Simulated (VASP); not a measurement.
# Ni (Fm-3m) in VASP: further runs

Ni is run at these levels: LDA; tasks: single point.

All numbers are computed with VASP 6.6.1; they aren't measurements. Logs are shortened: lines on timing, memory, paths and dates and some standing lists are left out, and cuts for length are marked.

**1. The cell of the first run**

It takes space group Fm-3m (No. 225, cubic). The conventional cell has a = 3.425 Å, b = 3.425 Å, c = 3.425 Å, α = 90.00°, β = 90.00°, γ = 90.00°. Within 3.2 Å of Ni (site symmetry m-3m) lie 12 Ni at 2.42 Å.

**2. Single point, LDA**

Input file INCAR:

```
PREC = Accurate
ENCUT = 520
EDIFF = 1E-7
ISMEAR = 0
SIGMA = 0.05
LREAL = F
LASPH = T
NELM = 80
ALGO = Normal
ISIF = 2
LWAVE = F
LCHARG = T
LELF = T
LVHAR = T
NBANDS = 11
```

Input file KPOINTS:

```
regular mesh
0
Gamma
  22 22 22
```

Input file POSCAR:

```
Ni
1.0
    0.0000000000      1.7123229041      1.7123229041
    1.7123229041      0.0000000000      1.7123229041
    1.7123229041      1.7123229041      0.0000000000
Ni
1
Direct
    0.0000000000      0.0000000000      0.0000000000
```

Potentials or basis: VASP PAW LDA potentials, release 64 (Ni).

Command:

```console
cat potpaw_LDA.64/Ni/POTCAR > POTCAR
mpirun -np 1 vasp_std > vasp.out
```

OUTCAR:

```text
PREC = Accurate
   ENCUT = 520
   EDIFF = 1E-7
   ISMEAR = 0
   LREAL = F
   LASPH = T
   NELM = 80
   ISIF = 2

 ion  position               nearest neighbor table
   1  0.000  0.000  0.000-

  LATTYP: Found a face centered cubic cell.
 ALAT       =     3.4246458082

  Lattice vectors:

 A1 = (   0.0000000000,   1.7123229041,   1.7123229041)
 A2 = (   1.7123229041,   0.0000000000,   1.7123229041)
 A3 = (   1.7123229041,   1.7123229041,   0.0000000000)

Analysis of symmetry for initial positions (statically):
=====================================================================
 Subroutine PRICEL returns:
 Original cell was already a primitive cell.

 Routine SETGRP: Setting up the symmetry group for a
 face centered cubic supercell.

 Subroutine GETGRP returns: Found 48 space group operations
 (whereof 48 operations were pure point group operations)
 out of a pool of 48 trial point group operations.

The static configuration has the point symmetry O_h .

Analysis of symmetry for dynamics (positions and initial velocities):
=====================================================================
 Subroutine PRICEL returns:
 Original cell was already a primitive cell.

 Routine SETGRP: Setting up the symmetry group for a
 face centered cubic supercell.

 Subroutine GETGRP returns: Found 48 space group operations
 (whereof 48 operations were pure point group operations)
 out of a pool of 48 trial point group operations.

The dynamic configuration has the point symmetry O_h .

 Subroutine INISYM returns: Found 48 space group operations
 (whereof 48 operations are pure point group operations),
 and found     1 'primitive' translations

----------------------------------------------------------------------------------------

                                     Primitive cell

  volume of cell :      10.0412

  direct lattice vectors                    reciprocal lattice vectors
     0.000000000  1.712322904  1.712322904    -0.292001000  0.292001000  0.292001000
     1.712322904  0.000000000  1.712322904     0.292001000 -0.292001000  0.292001000
     1.712322904  1.712322904  0.000000000     0.292001000  0.292001000 -0.292001000

  length of vectors
     2.421590274  2.421590274  2.421590274     0.505760568  0.505760568  0.505760568

  position of ions in fractional coordinates (direct lattice)
     0.000000000  0.000000000  0.000000000

  ion indices of the primitive-cell ions
   primitive index   ion index
                 1           1

----------------------------------------------------------------------------------------

 KPOINTS: regular mesh

Automatic generation of k-mesh.
 Grid dimensions read from file:
 generate k-points for:   22   22   22

 Generating k-lattice:

  Cartesian coordinates                     Fractional coordinates (reciprocal lattice)
    -0.013272773  0.013272773  0.013272773     0.045454545  0.000000000  0.000000000
     0.013272773 -0.013272773  0.013272773     0.000000000  0.045454545  0.000000000
     0.013272773  0.013272773 -0.013272773     0.000000000  0.000000000  0.045454545

  Length of vectors
     0.022989117  0.022989117  0.022989117

  Shift w.r.t. Gamma in fractional coordinates (k-lattice)
     0.000000000  0.000000000  0.000000000

 Subroutine IBZKPT returns following result:
 ===========================================

 Found    328 irreducible k-points:

 Following reciprocal coordinates:
            Coordinates               Weight
  0.000000  0.000000  0.000000      1.000000
  0.045455  0.000000  0.000000      8.000000
  0.090909  0.000000  0.000000      8.000000
  0.136364  0.000000  0.000000      8.000000
  0.181818  0.000000  0.000000      8.000000
  0.227273  0.000000  0.000000      8.000000
[... 16 lines left out ...]
  0.500000  0.045455  0.000000     24.000000
 -0.454545  0.045455  0.000000     24.000000
 [... further k-points ...]
   k-points           NKPTS =    328   k-points in BZ     NKDIM =    328   number of bands    NBANDS=     11
   number of dos      NEDOS =    301   number of ions     NIONS =      1
   total plane-waves  NPLWV =   5832
   dimension x,y,z NGX =    18 NGY =   18 NGZ =   18
   dimension x,y,z NGXF=    36 NGYF=   36 NGZF=   36
   ions per type =               1
   NGX,Y,Z   is equivalent  to a cutoff of  12.36, 12.36, 12.36 a.u.
   NGXF,Y,Z  is equivalent  to a cutoff of  24.71, 24.71, 24.71 a.u.
 SYSTEM =  unknown system
   PREC   = accura    normal or accurate (medium, high low for compatibility)
   ISTART =      0    job   : 0-new  1-cont  2-samecut
   ICHARG =      2    charge: 1-file 2-atom 10-const
   ISPIN  =      1    spin polarized calculation?
   LNONCOLLINEAR =      F non collinear calculations
   LSORBIT =      F    spin-orbit coupling
   LASPH  =      T    aspherical Exc in radial PAW
   ENCUT  =  520.0 eV  38.22 Ry    6.18 a.u.   4.50  4.50  4.50*2*pi/ulx,y,z
   NELM   =     80;   NELMIN=  2; NELMDL= -5     # of ELM steps
   EDIFF  = 0.1E-06   stopping-criterion for ELM
   LREAL  =      F    real-space projection
   EDIFFG = 0.1E-05   stopping-criterion for IOM
   NSW    =      0    number of steps for IOM
   IBRION =     -1    ionic relax: 0-MD 1-quasi-New 2-CG
   NFREE  =      0    steps in history (QN), initial steepest desc. (CG)
   ISIF   =      2    stress and relaxation
   ISYM   =      2    0-nonsym 1-usesym 2-fastsym
   POTIM  = 0.5000    time-step for ionic-motion
   TEBEG  =    0.0;   TEEND  =   0.0 temperature during run
   PSTRESS=    0.0 pullay stress
   NELECT =      10.0000    total number of electrons
   NUPDOWN=      -1.0000    fix difference up-down
   EMIN   =  10.00;   EMAX   =-10.00  energy-range for DOS
   EFERMI =   0.00;   METHOD = LEGACY
   ISMEAR =     0;   SIGMA  =   0.05  broadening in eV -4-tet -1-fermi 0-gaus
   EFERMI_NEDOS =   21; number of points for ismear=-14 and -15
   IALGO  =     38    algorithm
   IMIX   =      4    mixing-type and parameters
     AMIX     =   0.40;   BMIX     =  1.00
     AMIX_MAG =   1.60;   BMIX_MAG =  1.00
  volume/ion in A,a.u.               =      10.04        67.76
  Fermi-wavevector in a.u.,A,eV,Ry     =   1.634855  3.089427 36.364971  2.672750
  Thomas-Fermi vector in A             =   2.726425
   LORBIT       =      0    0 simple, 1 ext, 2 COOP (PROOUT), +10 PAW based schemes
   GGA     = CA    functional components
   LHFCALC =     F    Hartree Fock is set to
   AEXX    =    0.0000 exact exchange contribution
   IVDW    =     0    specifies the selected vdW correction
   LEPSILON=     F    determine dielectric tensor
   LRPA    =     F    only Hartree local field effects (RPA)
 non-spin polarized calculation
 Gauss-broadening in eV      SIGMA  =   0.05
  energy-cutoff  :      520.00
  volume of cell :       10.04
 maximum number of plane-waves:       290
 NGX is ok and might be reduce to    18
   NGX =  9   NGY =  9   NGZ =  9

 number of electron      10.0000000 magnetization

 number of electron       9.9999991 magnetization

 Free energy of the ion-electron system (eV)
  ---------------------------------------------------
  ext. energy  EPLUGINS =         0.00000000
  ---------------------------------------------------
  free energy    TOTEN  =        -6.54231021 eV

  energy without entropy =       -6.53686167  energy(sigma->0) =       -6.53958594

 E-fermi :  10.0577     XC(G=0): -14.0943

 val. band max:       10.0553766906   @ k =  -0.4545   0.2273   0.0455
 cond. band min:      10.0594175782   @ k =   0.4545   0.0909   0.0000
 fundamental gap:      0.0040408876
 Fermi energy:        10.0576816389

 k-point     1 :       0.0000    0.0000    0.0000
  band No.  band energies     occupation
      1       0.6871      2.00000
      2       7.9643      2.00000
      3       7.9643      2.00000
      4       7.9643      2.00000
      5       9.2411      2.00000
      6       9.2411      2.00000
      7      34.6618      0.00000
      8      39.0908      0.00000
      9      39.0908      0.00000
     10      39.0908      0.00000
     11      42.4131      0.00000

 k-point     2 :       0.0455    0.0000    0.0000
  band No.  band energies     occupation
      1       0.7732      2.00000
      2       7.9387      2.00000
      3       7.9855      2.00000
      4       7.9855      2.00000
      5       9.2315      2.00000
      6       9.2315      2.00000
      7      34.4736      0.00000
      8      37.8725      0.00000
      9      38.9121      0.00000
     10      38.9121      0.00000
     11      42.6819      0.00000

 k-point     3 :       0.0909    0.0000    0.0000
  band No.  band energies     occupation
      1       1.0289      2.00000
      2       7.8666      2.00000
      3       8.0436      2.00000
      4       8.0436      2.00000
      5       9.2082      2.00000
      6       9.2082      2.00000
      7      33.5143      0.00000
      8      36.4071      0.00000
      9      38.5058      0.00000
     10      38.5058      0.00000
     11      43.3161      0.00000

 k-point     4 :       0.1364    0.0000    0.0000
  band No.  band energies     occupation
      1       1.4457      2.00000
      2       7.7624      2.00000
      3       8.1213      2.00000
      4       8.1213      2.00000
      5       9.1882      2.00000
      6       9.1882      2.00000
      7      31.5125      0.00000
      8      35.8083      0.00000
      9      38.0463      0.00000
     10      38.0463      0.00000
     11      43.3436      0.00000
[... 239 lines left out ...]
 k-point    22 :       0.4545    0.0455    0.0000
  band No.  band energies     occupation
      1       5.1419      2.00000
      2       7.9049      2.00000
      3       7.9909      2.00000
      4       8.9694      2.00000
      5      10.0424      1.33498
      6      10.3564      0.00000
      7      17.6207      0.00000
      8      32.9552      0.00000
      9      35.1904      0.00000
     10      36.0470      0.00000
     11      39.9525      0.00000

 k-point    23 :       0.5000    0.0455    0.0000
  band No.  band energies     occupation
      1       5.2089      2.00000
      2       7.8832      2.00000
      3       7.9632      2.00000
      4       9.2758      2.00000
      5      10.0659      0.81513
      6      10.6453      0.00000
      7      16.7976      0.00000
      8      32.8058      0.00000
      9      35.5097      0.00000
     10      35.5792      0.00000
     11      40.0593      0.00000

 k-point    24 :      -0.4545    0.0455    0.0000
  band No.  band energies     occupation
      1       5.1967      2.00000
      2       7.8929      2.00000
      3       7.9639      2.00000
      4       9.2289      2.00000
      5      10.0188      1.72875
      6      10.6019      0.00000
      7      16.9741      0.00000
      8      32.7625      0.00000
      9      35.3105      0.00000
     10      35.9992      0.00000
     11      39.7009      0.00000

 [... further k-points ...]

------------------------ aborting loop because EDIFF is reached ----------------------------------------

  FORCE on cell =-STRESS in cart. coord.  units (eV):
  Direction    XX          YY          ZZ          XY          YZ          ZX
  --------------------------------------------------------------------------------------
  -------------------------------------------------------------------------------------
  Total       -0.0980761     -0.0980761     -0.0980761      0.0000000     -0.0000000     -0.0000000
  in kB      -15.6490125    -15.6490125    -15.6490125      0.0000000     -0.0000000     -0.0000000
  external PRESSURE =     -15.6490125 kB  Pullay stress =       0.0000000 kB

 VOLUME and BASIS-vectors are now :
 -----------------------------------------------------------------------------
  energy-cutoff  :      520.00
  volume of cell :       10.04
      direct lattice vectors                 reciprocal lattice vectors
     0.000000000  1.712322904  1.712322904    -0.292001000  0.292001000  0.292001000
     1.712322904  0.000000000  1.712322904     0.292001000 -0.292001000  0.292001000
     1.712322904  1.712322904  0.000000000     0.292001000  0.292001000 -0.292001000

 POSITION                                       TOTAL-FORCE (eV/Angst)
 -----------------------------------------------------------------------------------
      0.00000      0.00000      0.00000         0.000000      0.000000      0.000000
 -----------------------------------------------------------------------------------
    total drift:                                0.000000     -0.000000     -0.000000

  FREE ENERGIE OF THE ION-ELECTRON SYSTEM (eV)
  ---------------------------------------------------
  free  energy   TOTEN  =        -6.5423102081 eV

  energy  without entropy=       -6.5368616706  energy(sigma->0) =       -6.53958594
```

Run time: 25 s. Hardware: 1 thread of Intel Xeon Platinum 8259CL at 2.50GHz (Skylake/Cascade Lake), shared host; peak memory 0.14 GiB.

What came out:

```
Free energy            : -6.5423 eV
Pressure               : -1.6 GPa
Band gap on the k mesh : zero (band 5 reaches 10.26 eV, above the bottom of band 6 at 9.19 eV)
```

Caveat: the run has no spin polarisation.

**3. Single point, LDA, collinear spin, ferromagnetic start (volume scaled by 0.960)**

Input file INCAR:

```
PREC = Accurate ; ENCUT = 520
EDIFF = 1E-6 ; ISMEAR = 0
SIGMA = 0.05 ; LREAL = F
LASPH = T ; NELM = 150
ALGO = Normal ; ISIF = 2
LWAVE = F ; LCHARG = F
ISPIN = 2 ; MAGMOM = 0.71
LORBIT = 11 ; LMAXMIX = 4
NBANDS = 15
```

KPOINTS is that of step 2.

Input file POSCAR:

```
Ni
1.0
    0.0000000000      1.6891805685      1.6891805685
    1.6891805685      0.0000000000      1.6891805685
    1.6891805685      1.6891805685      0.0000000000
Ni
1
Direct
    0.0000000000      0.0000000000      0.0000000000
```

Potentials or basis: VASP PAW LDA potentials, release 64 (Ni).

Command:

```console
cat potpaw_LDA.64/Ni/POTCAR > POTCAR
mpirun -np 1 vasp_std > vasp.out
```

It took 74 s on 1 thread of Intel Xeon Platinum 8259CL at 2.50GHz (Skylake/Cascade Lake), shared host; peak memory 0.17 GiB.

It converged, with:

```yaml
Free_energy: -6.5667 eV
Pressure: 10.6 GPa
Net_moment: 0.54 μB per cell
Site_moments: Ni +0.54 μB
Valence_electrons_inside_the_program's_atomic_spheres: Ni 9.56
```

Levels at points of the mesh, in eV from the Fermi level:
Spin up:
| k point | band 3 | band 4 | band 5 | band 6 | band 7 | band 8 |
| --- | --- | --- | --- | --- | --- | --- |
| (0.00, 0.00, 0.00) | -2.66 | -2.66 | -1.29 | -1.29 | 24.77 | 29.51 |
| (0.50, 0.00, 0.00) | -2.68 | -0.49 | -0.45 | -0.45 | 6.65 | 23.24 |
| (0.50, 0.50, 0.00) | -0.42 | -0.26 | -0.26 | 2.53 | 10.43 | 15.93 |
Spin down:
```tsv
k point	band 1	band 2	band 3	band 4	band 5	band 6	band 7	band 8	band 9	band 10
(0.00, 0.00, 0.00)	-9.82	-2.11	-2.11	-2.11	-0.78	-0.78	24.77	29.55	29.55	29.55
(0.50, 0.00, 0.00)	-5.15	-2.19	-2.19	-0.45	0.14	0.14	7.01	23.22	26.84	26.84
(0.50, 0.50, 0.00)	-5.08	-4.35	0.11	0.38	0.38	2.58	10.68	16.00	16.00	21.64
```

**4. Single point, LDA, collinear spin, ferromagnetic start (volume scaled by 0.980)**

Input file INCAR:

```
PREC     = Accurate       # precision mode
ENCUT    = 520            # plane-wave cutoff, eV
EDIFF    = 1E-7           # SCF threshold, eV
ISMEAR   = 0              # smearing method
SIGMA    = 0.05           # smearing width, eV
LREAL    = F              # projectors in reciprocal space
LASPH    = T              # aspherical terms in the spheres
NELM     = 150            # most SCF steps
ALGO     = Normal         # electronic algorithm
ISIF     = 2              # what is computed and relaxed
LWAVE    = F              # write WAVECAR
LCHARG   = F              # write CHGCAR
ISPIN    = 2              # spin polarisation
MAGMOM   = 0.72           # initial moments
LORBIT   = 11             # projections on sites
LMAXMIX  = 4              # l up to which the mixer works
GGA      = CA             # functional
NBANDS   = 15             # bands
```

KPOINTS is that of step 3.

Input file POSCAR:

```
Ni
1.0
    0.0000000000      1.7008304578      1.7008304578
    1.7008304578      0.0000000000      1.7008304578
    1.7008304578      1.7008304578      0.0000000000
Ni
1
Direct
    0.0000000000      0.0000000000      0.0000000000
```

Command:

```console
cat potpaw_LDA.64/Ni/POTCAR > POTCAR
mpirun -np 1 vasp_std > vasp.out
```

Run time: 81 s. Hardware: 1 thread of Intel Xeon Platinum 8259CL at 2.50GHz (Skylake/Cascade Lake), shared host; peak memory 0.17 GiB.

It converged, with:

* Free energy: -6.5763 eV
* Pressure: 4.7 GPa
* Net moment: 0.55 μB per cell
* Site moments: Ni +0.55 μB
* Valence electrons inside the program's atomic spheres: Ni 9.52

Levels at points of the mesh, in eV from the Fermi level:
Spin up:
| k point | band 2 | band 3 | band 4 | band 5 | band 6 | band 7 | band 8 | band 9 |
| --- | --- | --- | --- | --- | --- | --- | --- | --- |
| (0.00, 0.00, 0.00) | -2.61 | -2.61 | -2.61 | -1.27 | -1.27 | 24.61 | 29.17 | 29.17 |
| (0.50, 0.00, 0.00) | -2.62 | -2.62 | -0.46 | -0.46 | -0.45 | 6.48 | 23.08 | 26.35 |
| (0.50, 0.50, 0.00) | -4.69 | -0.44 | -0.28 | -0.28 | 2.51 | 10.22 | 15.72 | 15.72 |
Spin down:
```csv
k point,band 1,band 2,band 3,band 4,band 5,band 6,band 7,band 8,band 9,band 10
"(0.00, 0.00, 0.00)",-9.67,-2.04,-2.04,-2.04,-0.75,-0.75,24.60,29.21,29.21,29.21
"(0.50, 0.00, 0.00)",-5.02,-2.11,-2.11,-0.42,0.14,0.14,6.84,23.06,26.46,26.46
"(0.50, 0.50, 0.00)",-4.93,-4.22,0.11,0.37,0.37,2.56,10.48,15.79,15.79,21.36
```

**5. The runs side by side**

```csv
spin,cell,gap on the mesh (eV),pressure (GPa),moment (μB)
off,"a = 2.422 Å, angles 60.0°, 1 atom",none,-1.6,-
"collinear, ferromagnetic start","a = 2.389 Å, angles 60.0°, 1 atom",none,10.6,0.54
"collinear, ferromagnetic start","a = 2.405 Å, angles 60.0°, 1 atom",none,4.7,0.55
```

Alike in all rows: task single point; level LDA; potentials or basis VASP PAW LDA potentials, release 64 (Ni); k mesh 22 × 22 × 22; cutoff (eV) 520; smearing gaussian 0.05 eV.

Total energies depend on the potentials used, so only differences within one code and one set of settings carry meaning.
